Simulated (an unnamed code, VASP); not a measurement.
# Cd16Se15O in VASP and in the unnamed code

```
Cd O Se
1.0
     8.60000    0.00000    0.00000
    -4.30000    7.44782    0.00000
     0.00000    0.00000   14.04000
Cd O Se
16 1 15
Direct
  0.16667 0.33333 0.02999
  0.16667 0.33333 0.50683
  0.16361 0.83180 0.00432
  0.17128 0.83564 0.49714
  0.66820 0.33639 0.00432
  0.66436 0.32872 0.49714
  0.66820 0.83180 0.00432
  0.66436 0.83564 0.49714
  0.31340 0.18660 0.24180
  0.33310 0.16690 0.75841
  0.31340 0.62680 0.24180
  0.33310 0.66620 0.75841
  0.87320 0.18660 0.24180
  0.83380 0.16690 0.75841
  0.83333 0.66667 0.24998
  0.83333 0.66667 0.74563
  0.16667 0.33333 0.19133
  0.16667 0.33333 0.69390
  0.17082 0.83541 0.19238
  0.17210 0.83605 0.68799
  0.66459 0.32918 0.19238
  0.66395 0.32790 0.68799
  0.66459 0.83541 0.19238
  0.66395 0.83605 0.68799
  0.32978 0.17022 0.43206
  0.32906 0.17094 0.94830
  0.32978 0.65956 0.43206
  0.32906 0.65813 0.94830
  0.84044 0.17022 0.43206
  0.84187 0.17094 0.94830
  0.83333 0.66667 0.43995
  0.83333 0.66667 0.93517
```

Alike in both runs: functional PBE; k mesh 3 × 3 × 2; occupations fermi-dirac, width 0.01 eV; no spin polarisation.

The unnamed code relaxed the structure, and its values are those at the end. VASP's run is a single point on that final structure, the one shown.

|  | VASP | unnamed code |
| --- | --- | --- |
| version | VASP 6.6.1 | unnamed code |
| potentials or method | VASP PAW PBE potentials, release 64 (Cd, O, Se) | plane-wave PAW, scalar-relativistic |
| plane-wave cutoff (eV) | 520 | 420 |
| valence electrons in the cell | 288 | 566 |

```csv
,VASP,unnamed code,unnamed code less VASP
pressure (GPa),1.4,1.1,-0.31
rms of the force components (eV/Å),0.008,0.004,-0.0047
```

With one functional, cell and mesh, what is left measures potentials, basis and numerics. VASP's potentials hold 288 valence electrons a cell and the unnamed code's 566, so a difference there can come from the potentials and not from the codes. The unnamed code's warnings: stress scf threshold loose.

Run times:

- unnamed code: 256 s of wall time on 4 threads of an Intel Xeon Platinum 8259CL (Skylake/Cascade Lake), started by `dft run input.yaml --threads 4 --pin off --max-ram 8192MiB --backend cpu --events-out ev --progress --plain --runs-dir out`.

Each time is that of a single run on a shared host, so it is rough. The unnamed code's time covers its whole relaxation, of 6 steps. The unnamed code was a development build. These times show the scale of the cost.
